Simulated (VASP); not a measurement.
# Si3IrRu (P4/mmm) in VASP: relaxation of cell and atoms with PBE

Aim: the relaxation of cell and atoms of Si3IrRu with PBE.

All numbers are computed with VASP 6.6.1; they aren't measurements. Logs are shortened: lines on timing, memory, paths and dates and some standing lists are left out, and cuts for length are marked.

### 1 The cell of the first run

Symmetry: P4/mmm, No. 123, tetragonal system. Conventional cell: a = 3.859 Å, b = 3.859 Å, c = 4.014 Å, α = 90.00°, β = 90.00°, γ = 90.00°. Within 2.8 Å of Si (site symmetry 4/mmm) lie 2 Ir at 2.01 Å and 4 Ru at 2.73 Å and 8 Si at 2.78 Å. Si (site symmetry mmm) has 2 Ir at 1.93 Å within 2.6 Å. Ru (site symmetry 4/mmm) has 12 Si at 2.73 to 2.78 Å and 8 Ir at 3.39 Å within 3.6 Å. Ir (site symmetry 4/mmm) has 6 Si at 1.93 to 2.01 Å within 2.6 Å.

The cell was generated, and may not be a known phase.

### 2 Relaxation of cell and atoms, PBE

INCAR

```
ALGO = Normal ; EDIFF = 1E-7
EDIFFG = -0.08 ; ENCUT = 500
GGA = PE ; GGA_COMPAT = F
IBRION = 2 ; ISIF = 3
ISMEAR = 0 ; LASPH = T
LCHARG = F ; LREAL = F
LWAVE = F ; NELM = 120
NELMIN = 4 ; NSW = 36
PREC = Accurate ; SIGMA = 0.2
```

KPOINTS

```
k-points
0
Gamma
  4 4 4
```

POSCAR

```
Si3IrRu
1.0
    3.8585713900      0.0000000000      0.0000000000
    0.0000000000      3.8585713900      0.0000000000
    0.0000000000      0.0000000000      4.0137742600
Si Ru Ir
3 1 1
Direct
    0.0000000000      0.0000000000      0.5000000000
    0.5000000000      0.0000000000      0.0000000000
    0.0000000000      0.5000000000      0.0000000000
    0.5000000000      0.5000000000      0.5000000000
    0.0000000000      0.0000000000      0.0000000000
```

Potentials or basis: VASP PAW PBE potentials, release 64 (Si, Ru_pv, Ir).

Command:

```sh
cat potpaw_PBE.64/Si/POTCAR potpaw_PBE.64/Ru_pv/POTCAR potpaw_PBE.64/Ir/POTCAR > POTCAR
mpirun -np 1 vasp_std > vasp.out
```

OUTCAR:

```text
EDIFF = 1E-7
   EDIFFG = -0.08
   ENCUT = 500
   GGA = PE
   IBRION = 2
   ISIF = 3
   ISMEAR = 0
   LASPH = T
   LREAL = F
   NELM = 120
   NELMIN = 4
   NSW = 36
   PREC = Accurate

 ion  position               nearest neighbor table
   1  0.000  0.000  0.500-   5 2.01   5 2.01   4 2.73   4 2.73   4 2.73   4 2.73   2 2.78   3 2.78
                             3 2.78   3 2.78   2 2.78   2 2.78   2 2.78   3 2.78
   2  0.500  0.000  0.000-   5 1.93   5 1.93   3 2.73   3 2.73   3 2.73   3 2.73   4 2.78   4 2.78
                             4 2.78   1 2.78   1 2.78   1 2.78   1 2.78   4 2.78
   3  0.000  0.500  0.000-   5 1.93   5 1.93   2 2.73   2 2.73   2 2.73   2 2.73   1 2.78   4 2.78
                             1 2.78   1 2.78   1 2.78   4 2.78   4 2.78   4 2.78
   4  0.500  0.500  0.500-   1 2.73   1 2.73   1 2.73   1 2.73   3 2.78   2 2.78   2 2.78   2 2.78
                             3 2.78   3 2.78   3 2.78   2 2.78   5 3.39   5 3.39   5 3.39   5 3.39
   5  0.000  0.000  0.000-   2 1.93   3 1.93   3 1.93   2 1.93   1 2.01   1 2.01   4 3.39   4 3.39
                             4 3.39   4 3.39   4 3.39   4 3.39   4 3.39   4 3.39

  LATTYP: Found a simple tetragonal cell.
 ALAT       =     3.8585713900
 C/A-ratio  =     1.0402228841

  Lattice vectors:

 A1 = (   3.8585713900,   0.0000000000,   0.0000000000)
 A2 = (   0.0000000000,   3.8585713900,   0.0000000000)
 A3 = (   0.0000000000,   0.0000000000,   4.0137742600)

Analysis of symmetry for initial positions (statically):
=====================================================================
 Subroutine PRICEL returns:
 Original cell was already a primitive cell.

 Routine SETGRP: Setting up the symmetry group for a
 simple tetragonal supercell.

 Subroutine GETGRP returns: Found 16 space group operations
 (whereof 16 operations were pure point group operations)
 out of a pool of 16 trial point group operations.

The static configuration has the point symmetry D_4h.

Analysis of symmetry for dynamics (positions and initial velocities):
=====================================================================
 Subroutine PRICEL returns:
 Original cell was already a primitive cell.

 Routine SETGRP: Setting up the symmetry group for a
 simple tetragonal supercell.

 Subroutine GETGRP returns: Found 16 space group operations
 (whereof 16 operations were pure point group operations)
 out of a pool of 16 trial point group operations.

The dynamic configuration has the point symmetry D_4h.

 Subroutine INISYM returns: Found 16 space group operations
 (whereof 16 operations are pure point group operations),
 and found     1 'primitive' translations

----------------------------------------------------------------------------------------

                                     Primitive cell

  volume of cell :      59.7594

  direct lattice vectors                    reciprocal lattice vectors
     3.858571390  0.000000000  0.000000000     0.259163275  0.000000000  0.000000000
     0.000000000  3.858571390  0.000000000     0.000000000  0.259163275  0.000000000
     0.000000000  0.000000000  4.013774260     0.000000000  0.000000000  0.249142063

  length of vectors
     3.858571390  3.858571390  4.013774260     0.259163275  0.259163275  0.249142063

  position of ions in fractional coordinates (direct lattice)
     0.000000000  0.000000000  0.500000000
     0.500000000  0.000000000  0.000000000
     0.000000000  0.500000000  0.000000000
     0.500000000  0.500000000  0.500000000
     0.000000000  0.000000000  0.000000000

  ion indices of the primitive-cell ions
   primitive index   ion index
                 1           1
                 2           2
                 3           3
                 4           4
                 5           5

----------------------------------------------------------------------------------------

 KPOINTS: k-points

Automatic generation of k-mesh.
 Grid dimensions read from file:
 generate k-points for:    4    4    4

 Generating k-lattice:

  Cartesian coordinates                     Fractional coordinates (reciprocal lattice)
     0.064790819  0.000000000  0.000000000     0.250000000  0.000000000  0.000000000
     0.000000000  0.064790819  0.000000000     0.000000000  0.250000000  0.000000000
     0.000000000  0.000000000  0.062285516     0.000000000  0.000000000  0.250000000

  Length of vectors
     0.064790819  0.064790819  0.062285516

  Shift w.r.t. Gamma in fractional coordinates (k-lattice)
     0.000000000  0.000000000  0.000000000

 Subroutine IBZKPT returns following result:
 ===========================================

 Found     18 irreducible k-points:

 Following reciprocal coordinates:
            Coordinates               Weight
  0.000000  0.000000  0.000000      1.000000
  0.250000  0.000000  0.000000      4.000000
  0.500000  0.000000  0.000000      2.000000
  0.250000  0.250000  0.000000      4.000000
  0.500000  0.250000  0.000000      4.000000
  0.500000  0.500000  0.000000      1.000000
[... 10 lines left out ...]
  0.500000  0.250000  0.500000      4.000000
  0.500000  0.500000  0.500000      1.000000
   k-points           NKPTS =     18   k-points in BZ     NKDIM =     18   number of bands    NBANDS=     21
   number of dos      NEDOS =    301   number of ions     NIONS =      5
   total plane-waves  NPLWV =  23520
   dimension x,y,z NGX =    28 NGY =   28 NGZ =   30
   dimension x,y,z NGXF=    56 NGYF=   56 NGZF=   60
   ions per type =               3   1   1
   NGX,Y,Z   is equivalent  to a cutoff of  12.06, 12.06, 12.43 a.u.
   NGXF,Y,Z  is equivalent  to a cutoff of  24.13, 24.13, 24.85 a.u.
 SYSTEM =  unknown system
   PREC   = accura    normal or accurate (medium, high low for compatibility)
   ISTART =      0    job   : 0-new  1-cont  2-samecut
   ICHARG =      2    charge: 1-file 2-atom 10-const
   ISPIN  =      1    spin polarized calculation?
   LNONCOLLINEAR =      F non collinear calculations
   LSORBIT =      F    spin-orbit coupling
   LASPH  =      T    aspherical Exc in radial PAW
   ENCUT  =  500.0 eV  36.75 Ry    6.06 a.u.   7.04  7.04  7.32*2*pi/ulx,y,z
   NELM   =    120;   NELMIN=  4; NELMDL= -5     # of ELM steps
   EDIFF  = 0.1E-06   stopping-criterion for ELM
   LREAL  =      F    real-space projection
   EDIFFG = -.8E-01   stopping-criterion for IOM
   NSW    =     36    number of steps for IOM
   IBRION =      2    ionic relax: 0-MD 1-quasi-New 2-CG
   NFREE  =      1    steps in history (QN), initial steepest desc. (CG)
   ISIF   =      3    stress and relaxation
   ISYM   =      2    0-nonsym 1-usesym 2-fastsym
   POTIM  = 0.5000    time-step for ionic-motion
   TEBEG  =    0.0;   TEEND  =   0.0 temperature during run
   PSTRESS=    0.0 pullay stress
   NELECT =      35.0000    total number of electrons
   NUPDOWN=      -1.0000    fix difference up-down
   EMIN   =  10.00;   EMAX   =-10.00  energy-range for DOS
   EFERMI =   0.00;   METHOD = LEGACY
   ISMEAR =     0;   SIGMA  =   0.20  broadening in eV -4-tet -1-fermi 0-gaus
   EFERMI_NEDOS =   21; number of points for ismear=-14 and -15
   IALGO  =     38    algorithm
   IMIX   =      4    mixing-type and parameters
     AMIX     =   0.40;   BMIX     =  1.00
     AMIX_MAG =   1.60;   BMIX_MAG =  1.00
  volume/ion in A,a.u.               =      11.95        80.66
  Fermi-wavevector in a.u.,A,eV,Ry     =   1.369711  2.588378 25.525990  1.876107
  Thomas-Fermi vector in A             =   2.495562
   LORBIT       =      0    0 simple, 1 ext, 2 COOP (PROOUT), +10 PAW based schemes
   GGA     = PE    functional components
   LHFCALC =     F    Hartree Fock is set to
   AEXX    =    0.0000 exact exchange contribution
   IVDW    =     0    specifies the selected vdW correction
   LEPSILON=     F    determine dielectric tensor
   LRPA    =     F    only Hartree local field effects (RPA)
 conjugate gradient relaxation of ions
 non-spin polarized calculation
 Gauss-broadening in eV      SIGMA  =   0.20
  energy-cutoff  :      500.00
  volume of cell :       59.76
 maximum number of plane-waves:      1536
   NGX = 15   NGY = 15   NGZ = 15

--------------------------------------- Ionic step        1  -------------------------------------------

 number of electron      34.9999996 magnetization

 Free energy of the ion-electron system (eV)
  ---------------------------------------------------
  ext. energy  EPLUGINS =         0.00000000
  ---------------------------------------------------
  free energy    TOTEN  =       -19.00445107 eV

  energy without entropy =      -18.95318466  energy(sigma->0) =      -18.97881787

 E-fermi :  14.0070     XC(G=0): -12.9510

 val. band max:       13.9979383432   @ k =   0.2500   0.0000   0.5000
 cond. band min:      14.0101769376   @ k =   0.5000   0.5000   0.2500
 fundamental gap:      0.0122385944
 Fermi energy:        14.0069702665

 k-point     1 :       0.0000    0.0000    0.0000
  band No.  band energies     occupation
      1     -28.1521      2.00000
      2     -28.1521      2.00000
      3     -28.1492      2.00000
      4      -1.7876      2.00000
      5       2.0238      2.00000
      6       2.2358      2.00000
[... 457 lines left out ...]
  energy  without entropy=      -18.9531846627  energy(sigma->0) =      -18.97881787

--------------------------------------- Ionic step        2  -------------------------------------------

 number of electron      35.0000051 magnetization

 E-fermi :   0.7544     XC(G=0):  -7.5313

 val. band max:        0.7453310191   @ k =   0.5000   0.0000   0.5000
 cond. band min:       0.7591145030   @ k =   0.2500   0.2500   0.2500
 fundamental gap:      0.0137834838
 Fermi energy:         0.7544368303

 k-point     1 :       0.0000    0.0000    0.0000
  band No.  band energies     occupation
      1     -40.4949      2.00000
      2     -40.4552      2.00000
      3     -40.4552      2.00000
      4      -6.9324      2.00000
      5      -5.5608      2.00000
      6      -5.5431      2.00000
[... 613 lines left out ...]
  energy  without entropy=      -29.3195675428  energy(sigma->0) =      -29.38794369

--------------------------------------- Ionic step        7  -------------------------------------------

 number of electron      34.9999987 magnetization

 Free energy of the ion-electron system (eV)
  ---------------------------------------------------
  ext. energy  EPLUGINS =         0.00000000
  ---------------------------------------------------
  free energy    TOTEN  =       -29.45927720 eV

  energy without entropy =      -29.32485931  energy(sigma->0) =      -29.39206826

 E-fermi :   7.0820     XC(G=0): -10.7503

 val. band max:        7.0819030467   @ k =   0.5000   0.5000   0.0000
 cond. band min:       7.1696565068   @ k =   0.5000   0.2500   0.5000
 fundamental gap:      0.0877534601
 Fermi energy:         7.0819866977

 k-point     1 :       0.0000    0.0000    0.0000
  band No.  band energies     occupation
      1     -34.3243      2.00000
      2     -34.3243      2.00000
      3     -34.3237      2.00000
      4      -4.5628      2.00000
      5      -1.2957      2.00000
      6      -1.2848      2.00000
[... 453 lines left out ...]
  FREE ENERGIE OF THE ION-ELECTRON SYSTEM (eV)
  ---------------------------------------------------
  free  energy   TOTEN  =       -29.4592772045 eV

  energy  without entropy=      -29.3248593135  energy(sigma->0) =      -29.39206826

 reached required accuracy - stopping structural energy minimisation
```

It took 5.9 min on 1 thread of Intel Xeon (Emerald Rapids), shared host; peak memory 0.18 GiB.

Results:

| Property | Result |
| --- | --- |
| Free energy | -29.4593 eV |
| Relaxed volume | 18.85 Å³/atom |
| Relaxed cell | a = 4.547 Å, b = 4.547 Å, c = 4.558 Å, α = 90.00°, β = 90.00°, γ = 90.00° |
| Space group after relaxing (to 0.1 Å) | Pm-3m (No. 221) |
| Energy gained by relaxing | 2091.0 meV/atom |
| Ionic steps | 7 |
| Pressure after relaxing | 0.3 GPa |
| Band gap on the k mesh | zero (an odd number of electrons rules out a gap without spin polarisation) |

Stress tensor (GPa, compression positive):
```
0.45 0.00 0.00
0.00 0.45 0.00
0.00 0.00 0.10
```

The path:
| step | energy change (eV) | largest force (eV/Å) | pressure (GPa) | volume (Å³) |
| --- | --- | --- | --- | --- |
| 1 | 0.0000 | 0.0000 | 141.92 | 59.76 |
| 2 | 0.2154 | 0.0000 | -16.09 | 205.71 |
| 3 | -10.1421 | 0.0000 | -9.27 | 104.34 |
| 4 | -10.3802 | 0.0000 | -4.97 | 99.06 |
| 5 | -10.4515 | 0.0000 | 0.52 | 94.12 |
| 6 | -10.4519 | 0.0000 | -0.47 | 94.91 |
| 7 | -10.4548 | 0.0000 | 0.33 | 94.25 |

Final structure:
```
CELL_PARAMETERS angstrom
4.54700 0.00000 0.00000
0.00000 4.54700 0.00000
0.00000 0.00000 4.55839
ATOMIC_POSITIONS crystal
Si 0.00000 0.00000 0.50000
Si 0.50000 0.00000 0.00000
Si 0.00000 0.50000 0.00000
Ru 0.50000 0.50000 0.50000
Ir 0.00000 0.00000 0.00000
```

Caveat: the k points lie up to 0.35 Å⁻¹ apart in the final cell, too coarse for converged energies and pressures of a metal; the volume moved by over 15 % at a fixed basis, so the end points are rough; the highest band is partly filled, so the run has too few bands; spin-orbit coupling is left out, which moves the levels of the heavy elements; an odd number of electrons without spin polarisation forces a metal; a magnetic or distorted state may lie lower.

The gap in the log of VASP goes by the Fermi energy; the results here count the filled bands.